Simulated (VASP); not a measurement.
Write the native input for VASP 6.6.1 that does the following.

```
Task                   : single point
Functional             : PBE
Potentials or basis    : VASP PAW PBE potentials, release 64 (Co)
Cutoff                 : 520 eV
k mesh                 : 14 × 8 × 11
Occupations            : fermi-dirac, width 0.05 eV
Spin                   : collinear spin
Starting moments       : [3.0, 0.0] μB
Dipole correction      : no
Further INCAR settings : ALGO = Normal; EDIFF = 1e-07; NBANDS = 20; ISYM = 0
```

The structure of Co lies in POSCAR:

```
Co
1.0
    0.0000000000     -1.7795000000     -1.7795000000
   -3.5590000000     -1.7795000000     -1.7795000000
    0.0000000000      1.7795000000     -1.7795000000
Co
2
Direct
    0.0000000000      0.0000000000      0.0000000000
    0.0000000000      0.5000000000      0.5000000000
```

This isn't the form of Co at room conditions, which is hcp.

These files were run (other wordings do the same):

INCAR

```
SYSTEM = Co
ALGO = Normal
EDIFF = 1E-7
ENCUT = 520
GGA = PE
ISIF = 2
ISMEAR = -1
ISPIN = 2
ISYM = 0
LASPH = .True.
LCHARG = .True.
LELF = .True.
LMAXMIX = 4
LORBIT = 11
LREAL = .False.
LVHAR = .True.
LWAVE = .False.
MAGMOM = 3 0
NBANDS = 20
NELM = 150
PREC = Accurate
SIGMA = 0.05
```

KPOINTS

```
k-points
0
Gamma
  14 8 11
  0 0 0
```

Potentials or basis: VASP PAW PBE potentials, release 64 (Co).

Run with:

```console
$ cat potpaw_PBE.64/Co/POTCAR > POTCAR
$ mpirun -np 1 vasp_std > vasp.out
```

Results of the run:

| Property | Result |
| --- | --- |
| Pressure | -6.9 GPa |
| Net moment | 3.32 μB per cell |
| Site moments | Co +1.69 μB |
| Valence electrons inside the program's atomic spheres | Co 8.20 |

Caveat: the cell stands under tension.

It took 16 min on 1 thread of Intel(R) Xeon(R) Platinum 8375C CPU @ 2.90GHz (Ice Lake), with other jobs on the host, peak memory 0.46 GiB.
